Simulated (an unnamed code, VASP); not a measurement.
Two plane-wave programs on MgO

The input POSCAR:

```
MgO
1.0
    0.0000000000      2.2137931477      2.1021680256
    2.1021680256      0.0000000000      2.1021680256
    2.1021680256      2.2137931477      0.0000000000
Mg O
1 1
Direct
    0.0000000000      0.0000000000      0.0000000000
    0.5000000000      0.5000000000      0.5000000000
```

INCAR.step1

```
SYSTEM = MgO
PREC = Accurate ; ENCUT = 640
EDIFF = 1E-5 ; ISMEAR = 0
SIGMA = 0.01 ; LREAL = .False.
LASPH = .True. ; NELM = 300
ALGO = All ; ISIF = 2
LWAVE = .True. ; GGA = PE
NBANDS = 11 ; GGA_COMPAT = .False.
ISEARCH = 1 ; KPAR = 4
```

Contents of INCAR.step2:

```
SYSTEM = MgO
PREC = Accurate ; ENCUT = 640
EDIFF = 1E-6 ; ISMEAR = 0
SIGMA = 0.01 ; LREAL = .False.
LASPH = .True. ; NELM = 300
ALGO = All ; ISIF = 2
LWAVE = .False. ; LCHARG = .True.
GGA = PE ; LHFCALC = .True.
HFSCREEN = 0.2079 ; PRECFOCK = Normal
LVHAR = .True. ; ISTART = 1
NBANDS = 11 ; GGA_COMPAT = .False.
ISEARCH = 1 ; KPAR = 4
```

Contents of KPOINTS:

```
regular mesh
0
Gamma
  8 8 8
  0 0 0
```

Input for the unnamed code:

```yaml
crystal:
  lattice:
    - [0.0, 2.2137931477, 2.1021680256]
    - [2.1021680256, 0.0, 2.1021680256]
    - [2.1021680256, 2.2137931477, 0.0]
  atoms:
    - { symbol: Mg, position: [0.0, 0.0, 0.0] }
    - { symbol: O, position: [0.5, 0.5, 0.5] }
kpoints:
  mp_grid: { grid: [8, 8, 8] }
  band_path:
    path:
      - [0.0, 0.0, 0.0]
      - [0.5, 0.0, 0.5]
      - [0.625, 0.25, 0.625]
      - [0.375, 0.375, 0.75]
      - [0.5, 0.5, 0.5]
      - [0.5, 0.25, 0.75]
    npoints: 1
hamiltonian:
  xc: hse06
scf:
  occupations: { method: fixed }
  n_extra_bands: 4
output:
  forces: true
  stress: true
  eigenvalues: true
  write_density: true
  write_potential: true
  elf: true
  volumetric_format: npy
```

Change from the starting cell: uniaxial_y strain +5.3%.

Alike in both runs: task single point; functional HSE06; k mesh 8 × 8 × 8; no spin polarisation.

|  | VASP | unnamed code |
| --- | --- | --- |
| version | VASP 6.6.1 | unnamed code |
| potentials or method | VASP PAW PBE potentials, release 64 (Mg, O) | plane waves, PAW |
| plane-wave cutoff (eV) | 640 | 420 |
| occupations | gaussian, width 0.01 eV | fixed |
| valence electrons in the cell | 8 | 16 |

|  | VASP | unnamed code | unnamed code less VASP |
| --- | --- | --- | --- |
| gap on the k mesh at the Fermi level (eV) | 5.86 | 5.90 | +0.043 |
| pressure (GPa) | -8.0 | -7.3 | +0.68 |
| traceless stress, the component that is largest in VASP (GPa) | -4.69 | -4.63 | +0.058 |

VASP's potentials hold 8 valence electrons a cell and the unnamed code's 16, so a difference there can come from the potentials and not from the codes. The unnamed code's warnings: stress exchange threshold loose, stress scf threshold loose.

Time and hardware:

- unnamed code: 13 s of wall time on 4 threads of an Arm Neoverse V1, started by `dft run input.yaml --threads 4 --pin off --max-ram 5529MiB --backend cpu --events-out ev --progress --plain --runs-dir out`.

Each time is that of a single run on a shared host, so it is rough. A run may also have computed things that aren't shown. The unnamed code was a development build. These times show the scale of the cost.
